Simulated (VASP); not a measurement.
Here is a VASP 6.6.1 calculation.

File INCAR:

```
PREC     = Accurate       # precision mode
ENCUT    = 420            # plane-wave cutoff, eV
EDIFF    = 1E-6           # SCF threshold, eV
ISMEAR   = 0              # smearing method
SIGMA    = 0.02           # smearing width, eV
LREAL    = False          # projectors in reciprocal space
LASPH    = True           # aspherical terms in the spheres
NELM     = 120            # most SCF steps
ALGO     = Normal         # electronic algorithm
ISIF     = 2              # what is computed and relaxed
LWAVE    = False          # write WAVECAR
LCHARG   = False          # write CHGCAR
LDIPOL   = True         
IDIPOL   = 3            
DIPOL    = 0.5 0.5 0.500
NBANDS   = 11             # bands
GGA_COMPAT= False        
NELMDL   = -8
```

The input KPOINTS:

```
regular mesh
0
Gamma
  12 12 1
```

File POSCAR:

```
BP
1.0
    3.3090000000      0.0000000000      0.0000000000
   -1.6545000000      2.8656780611      0.0000000000
    0.0000000000      0.0000000000     28.0000000000
B P
1 1
Direct
    0.3333333333      0.6666666667      0.5025535714
    0.6666666667      0.3333333333      0.4974464286
```

Potentials or basis: VASP PAW LDA potentials, release 64 (B, P).

The run is started by

```sh
$ cat potpaw_LDA.64/B/POTCAR potpaw_LDA.64/P/POTCAR > POTCAR
$ mpirun -np 1 vasp_std > vasp.out
```

**Question.** What does it give for the band gap on the k mesh?

**Answer.** 0.96 eV.

**Question.** Predict the largest force.

**Answer.** 0.503 eV/Å.

Forces in eV/Å, atoms in the order of the input:
```
B    0.000  0.000 -0.503
P    0.000  0.000  0.503
```

Run time: the LDA single point behind this (2 atoms in its input) took 47 s of wall time on one MPI rank of Intel Xeon 8481C. The host was shared with other jobs, which can slow a run.
